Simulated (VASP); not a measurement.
# Al4VN5 (P1) in VASP: relaxation of cell and atoms with PBE

Aim: the relaxation of cell and atoms of Al4VN5 with PBE.

All numbers are computed with VASP 6.6.1; they aren't measurements. Logs are shortened: lines on timing, memory, paths and dates and some standing lists are left out, and cuts for length are marked.

## (1) The cell of the first run

The typed cell holds 20 atoms: a = 4.642 Å, b = 4.642 Å, c = 7.091 Å, α = 83.74°, β = 70.89°, γ = 70.53°.

## (2) Relaxation of cell and atoms, PBE

INCAR

```
SYSTEM = Al4VN5
ALGO = Normal
EDIFF = 1E-6
EDIFFG = -0.04
ENCUT = 600
GGA = PE
IBRION = 2
ISIF = 3
ISMEAR = 0
ISYM = 0
LASPH = .True.
LCHARG = .False.
LREAL = Auto
LWAVE = .False.
NELM = 60
NSW = 70
PREC = Accurate
SIGMA = 0.1
```

KPOINTS

```
Automatic mesh
0
Gamma
  3 3 2
  0 0 0.5
```

POSCAR

```
Al4VN5
1.0
    1.8951200000      1.8951200000      3.7902400000
   -1.8951200000     -1.8951200000      3.7902400000
    5.6853600000     -3.7902400000      1.8951200000
N Al V
10 8 2
Direct
    0.9510546504      0.7494483584      0.6002917405
    0.8507832493      0.2472167492      0.7986693208
    0.3606595681      0.7524237456      0.7964245735
    0.7535977399      0.7375007792      0.0000168042
    0.1572962115      0.7474316368      0.1991583642
    0.0548974612      0.2478994752      0.3983978333
    0.5497573997      0.7498231905      0.4082452467
    0.4513481374      0.2516552413      0.5959220029
    0.2462353438      0.2545144351      0.0006239135
    0.6405167477      0.2432752944      0.2046666254
    0.1027136009      0.4947141465      0.8032510386
    0.5911494976      0.0022055501      0.8017255772
    0.9982426413      0.0084609510      0.0002295418
    0.4004189350      0.9994281942      0.2039780881
    0.2948338453      0.5050543115      0.4043518321
    0.8017500540      0.9985205510      0.3987906542
    0.4980397069      0.4990751319      0.0018575896
    0.9079391221      0.4947862492      0.1977202083
    0.1969766177      0.9944422452      0.6070352636
    0.6952059818      0.5048732428      0.6010981662
```

Potentials or basis: VASP PAW PBE potentials, release 64 (N, Al, V_sv).

Run with:

```sh
> cat potpaw_PBE.64/N/POTCAR potpaw_PBE.64/Al/POTCAR potpaw_PBE.64/V_sv/POTCAR > POTCAR
> mpirun -np 1 vasp_std > vasp.out
```

OUTCAR:

```text
SYSTEM = Al4VN5
   EDIFF = 1E-6
   EDIFFG = -0.04
   ENCUT = 600
   GGA = PE
   IBRION = 2
   ISIF = 3
   ISMEAR = 0
   ISYM = 0
   LASPH = .True.
   LREAL = Auto
   NELM = 60
   NSW = 70
   PREC = Accurate

 ion  position               nearest neighbor table
   1  0.951  0.749  0.600-  15 1.86  19 1.87  20 1.90  16 1.90  11 1.92  12 1.92
   2  0.851  0.247  0.799-  19 1.86  13 1.88  11 1.90  20 1.91  12 1.91  17 1.92
   3  0.361  0.752  0.796-  12 1.83  20 1.84  19 1.85  17 1.91  11 1.94  13 1.94
   4  0.754  0.738  0.000-  11 1.87  17 1.87  18 1.88  12 1.94  14 1.94  13 1.96
   5  0.157  0.747  0.199-  17 1.86  14 1.89  15 1.89  18 1.91  16 1.91  13 1.93
   6  0.055  0.248  0.398-  14 1.86  18 1.89  15 1.90  16 1.90  19 1.94  20 1.94
   7  0.550  0.750  0.408-  20 1.84  16 1.88  19 1.89  15 1.90  14 1.92  18 1.96
   8  0.451  0.252  0.596-  15 1.87  16 1.89  20 1.89  11 1.91  12 1.91  19 1.92
   9  0.246  0.255  0.001-  18 1.84  11 1.85  13 1.87  17 1.88  12 1.89  14 1.93
  10  0.641  0.243  0.205-  14 1.84  16 1.87  13 1.90  17 1.91  15 1.91  18 1.95
  11  0.103  0.495  0.803-   9 1.85   4 1.87   2 1.90   8 1.91   1 1.92   3 1.94  13 2.62  12 2.63
                            18 2.64  17 2.66  19 2.66  20 2.67  15 2.67  19 2.67  17 2.69  20 2.71
  12  0.591  0.002  0.802-   3 1.83   9 1.89   2 1.91   8 1.91   1 1.92   4 1.94  11 2.63  19 2.64
                            13 2.64  20 2.67  17 2.68  17 2.68  19 2.69  14 2.70  20 2.70  16 2.70
  13  0.998  0.008  0.000-   9 1.87   2 1.88  10 1.90   5 1.93   3 1.94   4 1.96  11 2.62  18 2.63
                            19 2.64  12 2.64  17 2.65  16 2.67  14 2.69  14 2.70  17 2.71  12 2.71
  14  0.400  0.999  0.204-  10 1.84   6 1.86   5 1.89   7 1.92   9 1.93   4 1.94  18 2.66  16 2.66
                            15 2.67  16 2.67  17 2.68  13 2.69  17 2.69  12 2.70  15 2.70  13 2.70
  15  0.295  0.505  0.404-   1 1.86   8 1.87   5 1.89   6 1.90   7 1.90  10 1.91  19 2.65  16 2.65
                            20 2.66  14 2.67  11 2.67  20 2.67  18 2.68  14 2.70  17 2.70  16 2.71
  16  0.802  0.999  0.399-  10 1.87   7 1.88   8 1.89   1 1.90   6 1.90   5 1.91  15 2.65  14 2.66
                            14 2.67  20 2.67  13 2.67  18 2.68  18 2.69  12 2.70  19 2.70  20 2.71
  17  0.498  0.499  0.002-   5 1.86   4 1.87   9 1.88  10 1.91   3 1.91   2 1.92  18 2.64  13 2.65
                            11 2.66  12 2.68  14 2.68  12 2.68  20 2.69  11 2.69  18 2.69  14 2.69
  18  0.908  0.495  0.198-   9 1.84   4 1.88   6 1.89   5 1.91  10 1.95   7 1.96  13 2.63  17 2.64
                            11 2.64  14 2.66  16 2.68  15 2.68  16 2.69  17 2.69  20 2.70  14 2.70
  19  0.197  0.994  0.607-   3 1.85   2 1.86   1 1.87   7 1.89   8 1.92   6 1.94  13 2.64  12 2.64
                            20 2.64  15 2.65  11 2.66  11 2.67  12 2.69  16 2.70  14 2.70  16 2.72
  20  0.695  0.505  0.601-   7 1.84   3 1.84   8 1.89   1 1.90   2 1.91   6 1.94  19 2.64  15 2.66
                            12 2.67  11 2.67  16 2.67  15 2.67  17 2.69  12 2.70  18 2.70  16 2.71

IMPORTANT INFORMATION: All symmetrisations will be switched off!
NOSYMM: (Re-)initialisation of all symmetry stuff for point group C_1.

----------------------------------------------------------------------------------------

                                     Primitive cell

  volume of cell :     136.1257

  direct lattice vectors                    reciprocal lattice vectors
     1.895120000  1.895120000  3.790240000     0.079150661  0.184684875  0.131917768
    -1.895120000 -1.895120000  3.790240000    -0.131917768 -0.131917768  0.131917768
     5.685360000 -3.790240000  1.895120000     0.105534214 -0.105534214  0.000000000

  length of vectors
     4.642077001  4.642077001  7.090889747     0.240365612  0.228488276  0.149247917

  position of ions in fractional coordinates (direct lattice)
     0.951054650  0.749448358  0.600291740
     0.850783249  0.247216749  0.798669321
     0.360659568  0.752423746  0.796424573
     0.753597740  0.737500779  0.000016804
     0.157296211  0.747431637  0.199158364
     0.054897461  0.247899475  0.398397833
[... 12 lines left out ...]
     0.196976618  0.994442245  0.607035264
     0.695205982  0.504873243  0.601098166

  ion indices of the primitive-cell ions
   primitive index   ion index
                 1           1
                 2           2
                 3           3
                 4           4
                 5           5
                 6           6
[... 12 lines left out ...]
                19          19
                20          20

----------------------------------------------------------------------------------------

 KPOINTS: Automatic mesh

Automatic generation of k-mesh.
 Grid dimensions read from file:
 generate k-points for:    3    3    2

 Generating k-lattice:

  Cartesian coordinates                     Fractional coordinates (reciprocal lattice)
     0.026383554  0.061561625  0.043972589     0.333333333  0.000000000  0.000000000
    -0.043972589 -0.043972589  0.043972589     0.000000000  0.333333333  0.000000000
     0.052767107 -0.052767107  0.000000000     0.000000000  0.000000000  0.500000000

  Length of vectors
[... 39 lines left out ...]
 -0.333333  0.333333  0.250000      2.000000
  0.000000 -0.333333  0.250000      2.000000
  0.333333 -0.333333  0.250000      2.000000
 -0.333333 -0.333333  0.250000      2.000000
   k-points           NKPTS =      9   k-points in BZ     NKDIM =      9   number of bands    NBANDS=     61
   number of dos      NEDOS =    301   number of ions     NIONS =     20
   total plane-waves  NPLWV =  96000
   dimension x,y,z NGX =    40 NGY =   40 NGZ =   60
   dimension x,y,z NGXF=    80 NGYF=   80 NGZF=  120
   ions per type =              10   8   2
   NGX,Y,Z   is equivalent  to a cutoff of  14.33, 14.33, 14.07 a.u.
   NGXF,Y,Z  is equivalent  to a cutoff of  28.65, 28.65, 28.13 a.u.
 SYSTEM =  Al4VN5
   PREC   = accura    normal or accurate (medium, high low for compatibility)
   ISTART =      0    job   : 0-new  1-cont  2-samecut
   ICHARG =      2    charge: 1-file 2-atom 10-const
   ISPIN  =      1    spin polarized calculation?
   LNONCOLLINEAR =      F non collinear calculations
   LSORBIT =      F    spin-orbit coupling
   LASPH  =      T    aspherical Exc in radial PAW
   ENCUT  =  600.0 eV  44.10 Ry    6.64 a.u.   9.27  9.27 14.16*2*pi/ulx,y,z
   NELM   =     60;   NELMIN=  2; NELMDL= -5     # of ELM steps
   EDIFF  = 0.1E-05   stopping-criterion for ELM
   LREAL  =      T    real-space projection
   EDIFFG = -.4E-01   stopping-criterion for IOM
   NSW    =     70    number of steps for IOM
   IBRION =      2    ionic relax: 0-MD 1-quasi-New 2-CG
   NFREE  =      1    steps in history (QN), initial steepest desc. (CG)
   ISIF   =      3    stress and relaxation
   ISYM   =      0    0-nonsym 1-usesym 2-fastsym
   POTIM  = 0.5000    time-step for ionic-motion
   TEBEG  =    0.0;   TEEND  =   0.0 temperature during run
   PSTRESS=    0.0 pullay stress
   NELECT =     100.0000    total number of electrons
   NUPDOWN=      -1.0000    fix difference up-down
   EMIN   =  10.00;   EMAX   =-10.00  energy-range for DOS
   EFERMI =   0.00;   METHOD = LEGACY
   ISMEAR =     0;   SIGMA  =   0.10  broadening in eV -4-tet -1-fermi 0-gaus
   EFERMI_NEDOS =   21; number of points for ismear=-14 and -15
   IALGO  =     38    algorithm
   IMIX   =      4    mixing-type and parameters
     AMIX     =   0.40;   BMIX     =  1.00
     AMIX_MAG =   1.60;   BMIX_MAG =  1.00
  volume/ion in A,a.u.               =       6.81        45.93
  Fermi-wavevector in a.u.,A,eV,Ry     =   1.477162  2.791431 29.688014  2.182007
  Thomas-Fermi vector in A             =   2.591600
   LORBIT       =      0    0 simple, 1 ext, 2 COOP (PROOUT), +10 PAW based schemes
   GGA     = PE    functional components
   LHFCALC =     F    Hartree Fock is set to
   AEXX    =    0.0000 exact exchange contribution
   IVDW    =     0    specifies the selected vdW correction
   LEPSILON=     F    determine dielectric tensor
   LRPA    =     F    only Hartree local field effects (RPA)
 conjugate gradient relaxation of ions
 non-spin polarized calculation
 Gauss-broadening in eV      SIGMA  =   0.10
  energy-cutoff  :      600.00
  volume of cell :      136.13
 maximum number of plane-waves:      4550
 NGX is ok and might be reduce to    40
   NGX = 19   NGY = 19   NGZ = 29

--------------------------------------- Ionic step        1  -------------------------------------------

 number of electron     100.0000000 magnetization

 number of electron      99.9999992 magnetization

 Free energy of the ion-electron system (eV)
  ---------------------------------------------------
  ext. energy  EPLUGINS =         0.00000000
  ---------------------------------------------------
  free energy    TOTEN  =      -143.86676005 eV

  energy without entropy =     -143.82572103  energy(sigma->0) =     -143.84624054

------------------------ aborting loop because EDIFF is reached ----------------------------------------

  FORCE on cell =-STRESS in cart. coord.  units (eV):
  Direction    XX          YY          ZZ          XY          YZ          ZX
  --------------------------------------------------------------------------------------
  -------------------------------------------------------------------------------------
  Total       83.3969459     83.4890245     76.3832509     -4.1234621     -0.0312615      0.1663723
  in kB      981.5684453    982.6521957    899.0183999    -48.5324763     -0.3679422      1.9581754
  external PRESSURE =     954.4130136 kB  Pullay stress =       0.0000000 kB
[... 43 lines left out ...]
 number of electron      99.9999999 magnetization

 number of electron     100.0000008 magnetization

 E-fermi :   7.1313     XC(G=0): -11.0243

 val. band max:        7.0327869572   @ k =  -0.3333   0.3333   0.2500
 cond. band min:       7.1497563308   @ k =   0.0000   0.0000   0.2500
 fundamental gap:      0.1169693736
 Fermi energy:         7.1312900047

 k-point     1 :       0.0000    0.0000    0.2500
  band No.  band energies     occupation
      1     -58.1045      2.00000
      2     -58.0971      2.00000
      3     -32.0749      2.00000
      4     -32.0692      2.00000
      5     -31.8500      2.00000
      6     -31.8430      2.00000
[... 666 lines left out ...]
  FREE ENERGIE OF THE ION-ELECTRON SYSTEM (eV)
  ---------------------------------------------------
  free  energy   TOTEN  =      -153.2017352175 eV

  energy  without entropy=     -153.1666466000  energy(sigma->0) =     -153.18419091

[... ionic steps 4 to 33 ...]

--------------------------------------- Ionic step       34  -------------------------------------------

 number of electron     100.0000011 magnetization

------------------------ aborting loop because EDIFF is reached ----------------------------------------
[... 103 lines left out ...]
--------------------------------------- Ionic step       36  -------------------------------------------

 number of electron     100.0000010 magnetization

 Free energy of the ion-electron system (eV)
  ---------------------------------------------------
  ext. energy  EPLUGINS =         0.00000000
  ---------------------------------------------------
  free energy    TOTEN  =      -153.59465687 eV

  energy without entropy =     -153.57503732  energy(sigma->0) =     -153.58484710

 E-fermi :  11.3879     XC(G=0): -12.4553

 val. band max:       10.9170665293   @ k =  -0.3333  -0.3333   0.2500
 cond. band min:      11.4130765276   @ k =   0.3333   0.0000   0.2500
 fundamental gap:      0.4960099982
 Fermi energy:        11.3878819634

 k-point     1 :       0.0000    0.0000    0.2500
  band No.  band energies     occupation
      1     -53.6659      2.00000
      2     -53.5993      2.00000
      3     -27.7888      2.00000
      4     -27.7468      2.00000
      5     -27.6080      2.00000
      6     -27.4874      2.00000
[... 612 lines left out ...]
  FREE ENERGIE OF THE ION-ELECTRON SYSTEM (eV)
  ---------------------------------------------------
  free  energy   TOTEN  =      -153.5946568720 eV

  energy  without entropy=     -153.5750373227  energy(sigma->0) =     -153.58484710

 reached required accuracy - stopping structural energy minimisation
```

Wall time 62 min (1 thread of AMD EPYC 7R13 (Zen 3), shared host); peak memory 0.33 GiB.

Results:

```
Free energy                           : -153.5947 eV
Relaxed volume                        : 8.54 Å³/atom
Relaxed cell                          : a = 4.973 Å, b = 4.973 Å, c = 7.732 Å, α = 83.86°, β = 71.24°, γ = 70.58°
Space group after relaxing (to 0.1 Å) : C2/m (No. 12)
Energy gained by relaxing             : 486.4 meV/atom
Ionic steps                           : 36
Pressure after relaxing               : 0.2 GPa
Largest force after relaxing          : 0.036 eV/Å
Band gap on the k mesh                : zero (bands 50 and 51 overlap by 0.82 eV)
```

Forces in eV/Å, atoms in the order of the input:
```
N   -0.007 -0.010 -0.010
N    0.006 -0.013 -0.009
N   -0.002 -0.018 -0.001
N    0.002  0.001  0.001
N    0.009  0.010 -0.002
N    0.005  0.005 -0.006
N   -0.002  0.013  0.002
N   -0.005 -0.012 -0.009
N    0.004 -0.010 -0.009
N   -0.008  0.019  0.006
Al   0.016  0.004 -0.005
Al  -0.009 -0.033  0.010
Al   0.011  0.007 -0.007
Al   0.024  0.019 -0.013
Al   0.010  0.029  0.002
Al  -0.026 -0.008  0.012
Al   0.005 -0.015  0.013
Al   0.003  0.016  0.022
V   -0.003  0.003  0.010
V   -0.034 -0.006 -0.005
```

The path:
```tsv
step	energy change (eV)	largest force (eV/Å)	pressure (GPa)	volume (Å³)
1	0.0000	5.3798	95.44	136.13
2	1.9685	1.4843	-42.81	232.61
3	-9.3350	0.9549	-3.99	173.37
4	-9.3785	0.9084	-0.82	171.19
5	-9.3828	0.8875	0.53	170.30
6	-9.4839	0.5323	-1.40	171.46
7	-9.4954	0.3343	-1.00	171.18
8	-9.5122	0.1147	0.50	170.19
9	-9.5123	0.0928	0.65	170.09
10	-9.5156	0.1251	-0.17	170.62
11	-9.5156	0.1269	-0.20	170.64
12	-9.5178	0.1883	-0.14	170.61
13	-9.5231	0.4160	0.04	170.51
14	-9.5217	0.7190	0.49	170.31
15	-9.5250	0.5548	0.18	170.44
16	-9.5252	0.5599	0.18	170.44
17	-9.5259	0.5747	0.19	170.44
18	-9.5272	0.6035	0.24	170.42
19	-9.5299	0.6554	0.28	170.40
20	-9.5348	0.7267	0.41	170.35
21	-9.5386	0.7376	0.69	170.26
22	-9.5424	0.7455	0.74	170.25
23	-9.5489	0.8441	0.88	170.24
24	-9.5580	0.8214	0.81	170.28
25	-9.5836	0.7549	0.62	170.40
26	-9.6256	0.6280	0.29	170.64
27	-9.6699	0.4474	-0.34	171.11
28	-9.6722	0.4333	-0.50	171.25
29	-9.6863	0.3565	-0.37	171.16
30	-9.7134	0.1952	0.06	170.89
31	-9.6974	0.4631	1.07	170.35
32	-9.7186	0.2220	0.36	170.71
33	-9.7240	0.1500	0.08	170.87
34	-9.7266	0.0834	-0.27	171.08
35	-9.7276	0.0546	-0.05	170.93
36	-9.7279	0.0359	0.17	170.78
```

Final structure:
```yaml
crystal:
  lattice:
    - [2.03136, 2.03158, 4.05921]
    - [-2.03168, -2.03178, 4.05949]
    - [6.19257, -4.16141, 2.02952]
  atoms:
    - { symbol: N, position: [0.95063, 0.74885, 0.60113] }
    - { symbol: N, position: [0.84239, 0.24894, 0.81756] }
    - { symbol: N, position: [0.34622, 0.74875, 0.80975] }
    - { symbol: N, position: [0.75073, 0.74919, 0.99985] }
    - { symbol: N, position: [0.14910, 0.74960, 0.20237] }
    - { symbol: N, position: [0.05829, 0.24946, 0.38466] }
    - { symbol: N, position: [0.55419, 0.74934, 0.39249] }
    - { symbol: N, position: [0.45072, 0.24879, 0.60109] }
    - { symbol: N, position: [0.25136, 0.24918, 0.99897] }
    - { symbol: N, position: [0.64871, 0.24944, 0.20331] }
    - { symbol: Al, position: [0.10618, 0.50633, 0.80415] }
    - { symbol: Al, position: [0.59202, 0.99101, 0.80398] }
    - { symbol: Al, position: [0.00057, 0.99889, 0.00335] }
    - { symbol: Al, position: [0.40230, 0.99954, 0.19879] }
    - { symbol: Al, position: [0.30837, 0.50696, 0.39817] }
    - { symbol: Al, position: [0.79437, 0.99154, 0.39819] }
    - { symbol: Al, position: [0.49742, 0.49943, 0.00327] }
    - { symbol: Al, position: [0.89884, 0.49992, 0.19904] }
    - { symbol: V, position: [0.16930, 0.03062, 0.60104] }
    - { symbol: V, position: [0.73172, 0.46697, 0.60130] }
```

Levels at points of the mesh, in eV from the Fermi level:
```csv
k point,band 46,band 47,band 48,band 49,band 50,band 51,band 52,band 53
"(0.00, 0.00, 0.25)",-2.30,-2.07,-1.71,-1.02,0.33,0.46,0.52,0.87
```

Caveat: the k points lie up to 0.47 Å⁻¹ apart in the final cell, too coarse for converged energies and pressures of a metal; the volume moved by over 15 % at a fixed basis, so the end points are rough; the run has no spin polarisation. With open d or f shells a metallic result of PBE can be an artefact of self-interaction; +U or a hybrid may open a gap.

The gap in the log of VASP goes by the Fermi energy; the results here count the filled bands.